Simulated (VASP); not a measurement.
Here is a VASP 6.6.1 calculation.

Contents of INCAR:

```
SYSTEM = YGa3As2
  PREC = Accurate
  ENCUT = 510
  EDIFF = 1E-7
  ISMEAR = 0
  SIGMA = 0.1
  LREAL = .False.
  LASPH = .True.
  NELM = 120
  ALGO = Normal
  ISIF = 3
  LWAVE = .False.
  LCHARG = .False.
  GGA = PE
  IBRION = 2
  NSW = 90
  EDIFFG = -0.04
  GGA_COMPAT = .False.
  NELMIN = 4
```

The input KPOINTS:

```
Automatic mesh
0
Gamma
  4 4 4
  0 0 0
```

POSCAR

```
YGa3As2
1.0
    4.3723391900      0.0000000000      0.0000000000
    0.0000000000      4.3723391900      0.0000000000
    0.0000000000      0.0000000000      6.1834213800
Y Ga As
1 3 2
Direct
    0.5000000000      0.5000000000      0.0000000000
    0.0000000000      0.0000000000      0.0000000000
    0.5000000000      0.5000000000      0.5000000000
    0.0000000000      0.0000000000      0.5000000000
    0.5000000000      0.0000000000      0.7500000000
    0.0000000000      0.5000000000      0.2500000000
```

Potentials or basis: VASP PAW PBE potentials, release 64 (Y_sv, Ga_d, As_d).

Run with:

```bash
$ cat potpaw_PBE.64/Y_sv/POTCAR potpaw_PBE.64/Ga_d/POTCAR potpaw_PBE.64/As_d/POTCAR > POTCAR
$ mpirun -np 1 vasp_std > vasp.out
```

(1) What does it give for the space group after relaxing (to 0.1 Å)?

(2) What does it give for the band gap on the k mesh?

(3) Predict the relaxed volume.

(4) What does it give for the relaxed cell?

## Answers

(1) P-4m2 (No. 115).

(2) zero (bands 40 and 41 overlap by 1.55 eV).

(3) 24.92 Å³/atom.

(4) a = 4.380 Å, b = 4.380 Å, c = 7.797 Å, α = 90.00°, β = 90.00°, γ = 90.00°.

Caveat: the volume moved by over 15 % at a fixed basis, so the end points are rough.

Timing: the PBE cell relaxation behind this (6 atoms in its input) needed 39 min on one MPI rank of Intel Xeon Platinum 8259CL (Skylake/Cascade Lake). The host was shared, so the time is rough.
